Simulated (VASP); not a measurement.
Here is a VASP 6.6.1 calculation.

Contents of INCAR:

```
PREC = Accurate
ENCUT = 750
EDIFF = 1E-7
ISMEAR = 0
SIGMA = 0.1
LREAL = False
LASPH = True
NELM = 120
ALGO = Normal
ISIF = 3
LWAVE = False
LCHARG = False
GGA = PE
IBRION = 2
NSW = 100
EDIFFG = -0.01
GGA_COMPAT = False
NELMIN = 4
KPAR = 4
```

The input KPOINTS:

```
Automatic mesh
0
Gamma
  16 16 16
```

File POSCAR:

```
LiGeN
1.0
   -1.9122663649      1.9581106974      3.8089672180
    1.9122663649     -1.9581106974      3.8089672180
    1.9122663649      1.9581106974     -3.8089672180
Li Ge N
1 1 1
Direct
    0.0000000000      0.0000000000      0.0000000000
    0.5000000000      0.5000000000      0.0000000000
    0.5000000000      0.0000000000      0.5000000000
```

Potentials or basis: VASP PAW PBE potentials, release 64 (Li_sv, Ge_d, N).

Run with:

```sh
$ cat potpaw_PBE.64/Li_sv/POTCAR potpaw_PBE.64/Ge_d/POTCAR potpaw_PBE.64/N/POTCAR > POTCAR
$ mpirun -np 4 vasp_std > vasp.out
```

(1) Predict the band gap on the k mesh.

(2) What does it give for the space group after relaxing (to 0.1 Å)?

Answers

(1) zero (bands 11 and 12 overlap by 0.85 eV).

(2) Immm (No. 71).

Run time: the PBE cell relaxation behind this (3 atoms in its input) took 33 min on 4 MPI ranks of Intel Xeon Platinum 8259CL (Skylake/Cascade Lake). The host was shared with other jobs.
